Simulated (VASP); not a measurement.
# SiC (F-43m) in VASP: a series of runs

Runs on SiC. Level: RPBE. Tasks: relaxation of cell and atoms, single point.

Everything below comes from runs of VASP 6.6.1. Logs are shortened: lines on timing, memory, paths and dates and some standing lists are left out, and cuts for length are marked.

## 1. The cell of the first run

It takes space group F-43m (No. 216, cubic). The conventional cell has a = 4.354 Å, b = 4.354 Å, c = 4.354 Å, α = 90.00°, β = 90.00°, γ = 90.00°. Si (site symmetry -43m) has 4 C at 1.89 Å within 2.5 Å. C (site symmetry -43m) has 4 Si at 1.89 Å within 2.5 Å.

## 2. Relaxation of cell and atoms, RPBE

Contents of INCAR:

```
ALGO = Normal ; EDIFF = 1E-7
EDIFFG = -0.002 ; ENCUT = 600
GGA = RP ; GGA_COMPAT = False
IBRION = 2 ; ISIF = 3
ISMEAR = 0 ; LASPH = True
LCHARG = False ; LREAL = False
LWAVE = False ; NELM = 120
NELMIN = 4 ; NSW = 100
PREC = Accurate ; SIGMA = 0.02
```

Contents of KPOINTS:

```
k-points
0
Gamma
  10 10 10
```

Contents of POSCAR:

```
SiC
1.0
    0.0000000000      2.1769966200      2.1769966200
    2.1769966200      0.0000000000      2.1769966200
    2.1769966200      2.1769966200      0.0000000000
Si C
1 1
Direct
    0.7500000000      0.7500000000      0.7500000000
    0.0000000000      0.0000000000      0.0000000000
```

Potentials or basis: VASP PAW PBE potentials, release 64 (Si, C).

Launch:

```console
cat potpaw_PBE.64/Si/POTCAR potpaw_PBE.64/C/POTCAR > POTCAR
mpirun -np 1 vasp_std > vasp.out
```

OUTCAR:

```text
EDIFF = 1E-7
   EDIFFG = -0.002
   ENCUT = 600
   GGA = RP
   IBRION = 2
   ISIF = 3
   ISMEAR = 0
   LASPH = True
   LREAL = False
   NELM = 120
   NELMIN = 4
   NSW = 100
   PREC = Accurate

 ion  position               nearest neighbor table
   1  0.750  0.750  0.750-   2 1.89   2 1.89   2 1.89   2 1.89
   2  0.000  0.000  0.000-   1 1.89   1 1.89   1 1.89   1 1.89

  LATTYP: Found a face centered cubic cell.
 ALAT       =     4.3539932400

  Lattice vectors:

 A1 = (   0.0000000000,   2.1769966200,   2.1769966200)
 A2 = (   2.1769966200,   0.0000000000,   2.1769966200)
 A3 = (   2.1769966200,   2.1769966200,   0.0000000000)

Analysis of symmetry for initial positions (statically):
=====================================================================
 Subroutine PRICEL returns:
 Original cell was already a primitive cell.

 Routine SETGRP: Setting up the symmetry group for a
 face centered cubic supercell.

 Subroutine GETGRP returns: Found 24 space group operations
 (whereof 24 operations were pure point group operations)
 out of a pool of 48 trial point group operations.

The static configuration has the point symmetry T_d .

Analysis of symmetry for dynamics (positions and initial velocities):
=====================================================================
 Subroutine PRICEL returns:
 Original cell was already a primitive cell.

 Routine SETGRP: Setting up the symmetry group for a
 face centered cubic supercell.

 Subroutine GETGRP returns: Found 24 space group operations
 (whereof 24 operations were pure point group operations)
 out of a pool of 48 trial point group operations.

The dynamic configuration has the point symmetry T_d .

 Subroutine INISYM returns: Found 24 space group operations
 (whereof 24 operations are pure point group operations),
 and found     1 'primitive' translations

----------------------------------------------------------------------------------------

                                     Primitive cell

  volume of cell :      20.6349

  direct lattice vectors                    reciprocal lattice vectors
     0.000000000  2.176996620  2.176996620    -0.229674220  0.229674220  0.229674220
     2.176996620  0.000000000  2.176996620     0.229674220 -0.229674220  0.229674220
     2.176996620  2.176996620  0.000000000     0.229674220  0.229674220 -0.229674220

  length of vectors
     3.078738145  3.078738145  3.078738145     0.397807418  0.397807418  0.397807418

  position of ions in fractional coordinates (direct lattice)
     0.750000000  0.750000000  0.750000000
     0.000000000  0.000000000  0.000000000

  ion indices of the primitive-cell ions
   primitive index   ion index
                 1           1
                 2           2

----------------------------------------------------------------------------------------

 KPOINTS: k-points

Automatic generation of k-mesh.
 Grid dimensions read from file:
 generate k-points for:   10   10   10

 Generating k-lattice:

  Cartesian coordinates                     Fractional coordinates (reciprocal lattice)
    -0.022967422  0.022967422  0.022967422     0.100000000  0.000000000  0.000000000
     0.022967422 -0.022967422  0.022967422     0.000000000  0.100000000  0.000000000
     0.022967422  0.022967422 -0.022967422     0.000000000  0.000000000  0.100000000

  Length of vectors
     0.039780742  0.039780742  0.039780742

  Shift w.r.t. Gamma in fractional coordinates (k-lattice)
     0.000000000  0.000000000  0.000000000

 Subroutine IBZKPT returns following result:
 ===========================================

 Found     47 irreducible k-points:

 Following reciprocal coordinates:
            Coordinates               Weight
  0.000000  0.000000  0.000000      1.000000
  0.100000  0.000000  0.000000      8.000000
  0.200000  0.000000  0.000000      8.000000
  0.300000  0.000000  0.000000      8.000000
  0.400000  0.000000  0.000000      8.000000
  0.500000  0.000000  0.000000      4.000000
[... 16 lines left out ...]
  0.300000  0.300000  0.000000      6.000000
  0.400000  0.300000  0.000000     24.000000
 [... further k-points ...]
   k-points           NKPTS =     47   k-points in BZ     NKDIM =     47   number of bands    NBANDS=      8
   number of dos      NEDOS =    301   number of ions     NIONS =      2
   total plane-waves  NPLWV =  21952
   dimension x,y,z NGX =    28 NGY =   28 NGZ =   28
   dimension x,y,z NGXF=    56 NGYF=   56 NGZF=   56
   ions per type =               1   1
   NGX,Y,Z   is equivalent  to a cutoff of  15.12, 15.12, 15.12 a.u.
   NGXF,Y,Z  is equivalent  to a cutoff of  30.24, 30.24, 30.24 a.u.
 SYSTEM =  unknown system
   PREC   = accura    normal or accurate (medium, high low for compatibility)
   ISTART =      0    job   : 0-new  1-cont  2-samecut
   ICHARG =      2    charge: 1-file 2-atom 10-const
   ISPIN  =      1    spin polarized calculation?
   LNONCOLLINEAR =      F non collinear calculations
   LSORBIT =      F    spin-orbit coupling
   LASPH  =      T    aspherical Exc in radial PAW
   ENCUT  =  600.0 eV  44.10 Ry    6.64 a.u.   6.15  6.15  6.15*2*pi/ulx,y,z
   NELM   =    120;   NELMIN=  4; NELMDL= -5     # of ELM steps
   EDIFF  = 0.1E-06   stopping-criterion for ELM
   LREAL  =      F    real-space projection
   EDIFFG = -.2E-02   stopping-criterion for IOM
   NSW    =    100    number of steps for IOM
   IBRION =      2    ionic relax: 0-MD 1-quasi-New 2-CG
   NFREE  =      1    steps in history (QN), initial steepest desc. (CG)
   ISIF   =      3    stress and relaxation
   ISYM   =      2    0-nonsym 1-usesym 2-fastsym
   POTIM  = 0.5000    time-step for ionic-motion
   TEBEG  =    0.0;   TEEND  =   0.0 temperature during run
   PSTRESS=    0.0 pullay stress
   NELECT =       8.0000    total number of electrons
   NUPDOWN=      -1.0000    fix difference up-down
   EMIN   =  10.00;   EMAX   =-10.00  energy-range for DOS
   EFERMI =   0.00;   METHOD = LEGACY
   ISMEAR =     0;   SIGMA  =   0.02  broadening in eV -4-tet -1-fermi 0-gaus
   EFERMI_NEDOS =   21; number of points for ismear=-14 and -15
   IALGO  =     38    algorithm
   IMIX   =      4    mixing-type and parameters
     AMIX     =   0.40;   BMIX     =  1.00
     AMIX_MAG =   1.60;   BMIX_MAG =  1.00
  volume/ion in A,a.u.               =      10.32        69.63
  Fermi-wavevector in a.u.,A,eV,Ry     =   1.193723  2.255810 19.387972  1.424976
  Thomas-Fermi vector in A             =   2.329731
   LORBIT       =      0    0 simple, 1 ext, 2 COOP (PROOUT), +10 PAW based schemes
   GGA     = RP    functional components
   LHFCALC =     F    Hartree Fock is set to
   AEXX    =    0.0000 exact exchange contribution
   IVDW    =     0    specifies the selected vdW correction
   LEPSILON=     F    determine dielectric tensor
   LRPA    =     F    only Hartree local field effects (RPA)
 conjugate gradient relaxation of ions
 non-spin polarized calculation
 Gauss-broadening in eV      SIGMA  =   0.02
  energy-cutoff  :      600.00
  volume of cell :       20.63
 maximum number of plane-waves:       701
 NGX is ok and might be reduce to    28

--------------------------------------- Ionic step        1  -------------------------------------------

 number of electron       8.0000000 magnetization

 Free energy of the ion-electron system (eV)
  ---------------------------------------------------
  ext. energy  EPLUGINS =         0.00000000
  ---------------------------------------------------
  free energy    TOTEN  =       -14.31351150 eV

  energy without entropy =      -14.31351150  energy(sigma->0) =      -14.31351150

------------------------ aborting loop because EDIFF is reached ----------------------------------------

  FORCE on cell =-STRESS in cart. coord.  units (eV):
  Direction    XX          YY          ZZ          XY          YZ          ZX
  --------------------------------------------------------------------------------------
  -------------------------------------------------------------------------------------
  Total        0.8365338      0.8365338      0.8365338      0.0000000      0.0000000      0.0000000
  in kB       64.9517440     64.9517440     64.9517440      0.0000000      0.0000000      0.0000000
  external PRESSURE =      64.9517440 kB  Pullay stress =       0.0000000 kB

 VOLUME and BASIS-vectors are now :
 -----------------------------------------------------------------------------
  energy-cutoff  :      600.00
  volume of cell :       20.63
      direct lattice vectors                 reciprocal lattice vectors
     0.000000000  2.176996620  2.176996620    -0.229674220  0.229674220  0.229674220
     2.176996620  0.000000000  2.176996620     0.229674220 -0.229674220  0.229674220
     2.176996620  2.176996620  0.000000000     0.229674220  0.229674220 -0.229674220
[... 37 lines left out ...]
 POSITION                                       TOTAL-FORCE (eV/Angst)
 -----------------------------------------------------------------------------------
      3.33139      3.33139      3.33139        -0.000000     -0.000000     -0.000000
      4.44185      2.22092      2.22092         0.000000      0.000000      0.000000
 -----------------------------------------------------------------------------------
    total drift:                               -0.000000     -0.000000     -0.000000

  FREE ENERGIE OF THE ION-ELECTRON SYSTEM (eV)
  ---------------------------------------------------
  free  energy   TOTEN  =       -14.3136960908 eV

  energy  without entropy=      -14.3136960908  energy(sigma->0) =      -14.31369609

--------------------------------------- Ionic step        3  -------------------------------------------

 number of electron       8.0000000 magnetization

 Free energy of the ion-electron system (eV)
  ---------------------------------------------------
  ext. energy  EPLUGINS =         0.00000000
  ---------------------------------------------------
  free energy    TOTEN  =       -14.32583126 eV

  energy without entropy =      -14.32583126  energy(sigma->0) =      -14.32583126

 E-fermi :   8.0485     XC(G=0): -11.1696

 val. band max:        7.8920644826   @ k =   0.0000   0.0000   0.0000
 cond. band min:       9.2839105837   @ k =   0.5000   0.5000   0.0000
 fundamental gap:      1.3918461011
 Fermi energy:         8.0484838999

 k-point     1 :       0.0000    0.0000    0.0000
  band No.  band energies     occupation
      1      -7.3170      2.00000
      2       7.8921      2.00000
      3       7.8921      2.00000
      4       7.8921      2.00000
      5      13.8240      0.00000
      6      15.0612      0.00000
      7      15.0612      0.00000
      8      15.0612      0.00000

 k-point     2 :       0.1000    0.0000    0.0000
  band No.  band energies     occupation
      1      -7.1261      2.00000
      2       6.8856      2.00000
      3       7.7602      2.00000
      4       7.7602      2.00000
      5      14.1333      0.00000
      6      15.3002      0.00000
      7      15.3002      0.00000
      8      15.3031      0.00000
[... 221 lines left out ...]
 k-point    23 :       0.3000    0.3000    0.0000
  band No.  band energies     occupation
      1      -5.1006      2.00000
      2       3.5354      2.00000
      3       5.5764      2.00000
      4       5.5764      2.00000
      5      11.0432      0.00000
      6      13.4505      0.00000
      7      19.2202      0.00000
      8      19.2202      0.00000

 k-point    24 :       0.4000    0.3000    0.0000
  band No.  band energies     occupation
      1      -4.2576      2.00000
      2       2.3407      2.00000
      3       4.8069      2.00000
      4       5.3187      2.00000
      5      10.7604      0.00000
      6      13.4589      0.00000
      7      19.2870      0.00000
      8      19.6210      0.00000

 [... further k-points ...]
[... 5 lines left out ...]
  --------------------------------------------------------------------------------------
  -------------------------------------------------------------------------------------
  Total       -0.0022436     -0.0022436     -0.0022436      0.0000000      0.0000000      0.0000000
  in kB       -0.1690713     -0.1690713     -0.1690713      0.0000000      0.0000000      0.0000000
  external PRESSURE =      -0.1690713 kB  Pullay stress =       0.0000000 kB

 VOLUME and BASIS-vectors are now :
 -----------------------------------------------------------------------------
  energy-cutoff  :      600.00
  volume of cell :       21.26
      direct lattice vectors                 reciprocal lattice vectors
     0.000000000  2.198810805  2.198810805    -0.227395644  0.227395644  0.227395644
     2.198810805  0.000000000  2.198810805     0.227395644 -0.227395644  0.227395644
     2.198810805  2.198810805  0.000000000     0.227395644  0.227395644 -0.227395644

 POSITION                                       TOTAL-FORCE (eV/Angst)
 -----------------------------------------------------------------------------------
      3.29822      3.29822      3.29822         0.000000      0.000000      0.000000
      0.00000      0.00000      0.00000        -0.000000     -0.000000     -0.000000
 -----------------------------------------------------------------------------------
    total drift:                               -0.000000     -0.000000     -0.000000

  FREE ENERGIE OF THE ION-ELECTRON SYSTEM (eV)
  ---------------------------------------------------
  free  energy   TOTEN  =       -14.3258312590 eV

  energy  without entropy=      -14.3258312590  energy(sigma->0) =      -14.32583126

 reached required accuracy - stopping structural energy minimisation
```

Run time: 36 s. Hardware: 1 thread of Intel Xeon 8481C, shared host; peak memory 0.15 GiB.

Results:

```
Free energy                           : -14.3258 eV
Relaxed volume                        : 10.63 Å³/atom
Relaxed cell                          : a = 3.110 Å, b = 3.110 Å, c = 3.110 Å, α = 60.00°, β = 60.00°, γ = 60.00°
Space group after relaxing (to 0.1 Å) : F-43m (No. 216)
Energy gained by relaxing             : 6.2 meV/atom
Ionic steps                           : 3
Pressure after relaxing               : 0.0 GPa
Band gap on the k mesh                : 1.39 eV (least direct gap 4.51 eV)
```

Step by step:
```csv
step,energy change (eV),largest force (eV/Å),pressure (GPa),volume (Å³)
1,0.0000,0.0000,6.50,20.63
2,-0.0002,0.0000,-5.82,21.91
3,-0.0123,0.0000,-0.02,21.26
```

Final structure:
```cif
data_structure
_symmetry_space_group_name_H-M 'P 1'
_symmetry_Int_Tables_number 1
_cell_length_a 3.1096
_cell_length_b 3.1096
_cell_length_c 3.1096
_cell_angle_alpha 60.000
_cell_angle_beta 60.000
_cell_angle_gamma 60.000
_cell_volume 21.26
loop_
_atom_site_label
_atom_site_type_symbol
_atom_site_fract_x
_atom_site_fract_y
_atom_site_fract_z
_atom_site_occupancy
Si1 Si 0.75000 0.75000 0.75000 1
C1 C 0.00000 0.00000 0.00000 1
```

Levels at points of the mesh, in eV from the valence-band top:
```
           k point  band 2  band 3  band 4  band 5  band 6  band 7
(0.00, 0.00, 0.00)    0.00    0.00    0.00    5.93    7.17    7.17
(0.50, 0.00, 0.00)   -8.37   -1.04   -1.04    5.23    7.14    7.14
(0.50, 0.50, 0.00)   -7.68   -3.12   -3.12    1.39    4.29   13.79
```

Caveat: the PAW data sets were made with another functional, which shifts forces and pressure a little. A k mesh can miss the band edges.

## 3. Single point, RPBE

This run uses another cell than the first one, of 10.66 Å³/atom.

Contents of INCAR:

```
PREC     = Accurate       # precision mode
ENCUT    = 600            # plane-wave cutoff, eV
EDIFF    = 1E-6           # SCF threshold, eV
ISMEAR   = 0              # smearing method
SIGMA    = 0.02           # smearing width, eV
LREAL    = False          # projectors in reciprocal space
LASPH    = True           # aspherical terms in the spheres
NELM     = 120            # most SCF steps
ALGO     = Normal         # electronic algorithm
ISIF     = 2              # what is computed and relaxed
LWAVE    = False          # write WAVECAR
LCHARG   = False          # write CHGCAR
GGA      = RP             # functional
NBANDS   = 11             # bands
GGA_COMPAT= False
```

Contents of KPOINTS:

```
regular mesh
0
Gamma
  10 10 10
```

Contents of POSCAR:

```
SiC
1.0
    0.0000000000      2.2008934600      2.2008934600
    2.2008934600      0.0000000000      2.2008934600
    2.2008934600      2.2008934600      0.0000000000
Si C
1 1
Direct
    0.7500000000      0.7500000000      0.7500000000
    0.0000000000      0.0000000000      0.0000000000
```

Potentials or basis: VASP PAW PBE potentials, release 64 (Si, C).

Launch:

```console
cat potpaw_PBE.64/Si/POTCAR potpaw_PBE.64/C/POTCAR > POTCAR
mpirun -np 1 vasp_std > vasp.out
```

It took 12 s on 1 thread of Intel Xeon 8481C, shared host; peak memory 0.15 GiB.

The run converged. Its results:

```
Free energy            : -14.3264 eV
Pressure               : -0.6 GPa
Band gap on the k mesh : 1.39 eV (least direct gap 4.51 eV)
```

Levels at points of the mesh, in eV from the valence-band top:
```tsv
k point	band 2	band 3	band 4	band 5	band 6	band 7
(0.00, 0.00, 0.00)	0.00	0.00	0.00	5.90	7.15	7.15
(0.50, 0.00, 0.00)	-8.35	-1.04	-1.04	5.21	7.13	7.13
(0.50, 0.50, 0.00)	-7.67	-3.12	-3.12	1.39	4.28	13.76
```

Caveat: the PAW data sets were made with another functional, which shifts forces and pressure a little. A k mesh can miss the band edges.
